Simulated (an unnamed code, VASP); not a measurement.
## CoSn in VASP and in the unnamed code

```
CELL_PARAMETERS angstrom
0.00000 2.60110 2.60110
2.60110 0.00000 2.60110
2.60110 2.60110 0.00000
ATOMIC_POSITIONS crystal
Co 0.00000 0.00000 0.00000
Sn 0.75000 0.75000 0.75000
```

Alike in both runs: task relaxation of cell and atoms; functional PBE; k mesh 6 × 6 × 6; occupations gaussian, width 0.1 eV; no spin polarisation.

```csv
,VASP,unnamed code
version,VASP 6.6.1,unnamed code
potentials or method,"VASP PAW PBE potentials, release 64 (Co, Sn_d), cutoff 600 eV","scalar-relativistic, plane waves, PAW"
valence electrons in the cell,23,31
```

```csv
,VASP,unnamed code,unnamed code less VASP
"gap on the k mesh at the Fermi level, each at its own relaxed structure (eV)",none,none,-
relaxed volume (Å³/atom),23.51,23.49,-0.019
relaxed length of the cell vector where the two differ most in proportion (Å),4.051,4.050,-0.0011
```

A gap of «none» marks a metal or a gap that the smearing closes. VASP's potentials hold 23 valence electrons a cell and the unnamed code's 31, so a difference there can come from the potentials and not from the codes.

Noted on VASP's run: the volume moved by over 15 %.

Time and hardware:

|  | VASP | unnamed code |
| --- | --- | --- |
| wall time | not given | 12 s |
| run on | 1 core | 1 thread |
| processor | Intel Xeon 6975P-C (Granite Rapids) | Intel Xeon 6975P-C (Granite Rapids) |
| launch command | `mpirun -np 1 vasp_std > vasp.out` | `dft run input.yaml --threads 1 --pin off --max-ram 2560MiB --backend cpu --events-out ev --progress --plain --runs-dir out` |

Each run was timed once on a shared host, so it is rough. The unnamed code's time covers its whole relaxation, of 8 steps. The unnamed code was a development build.
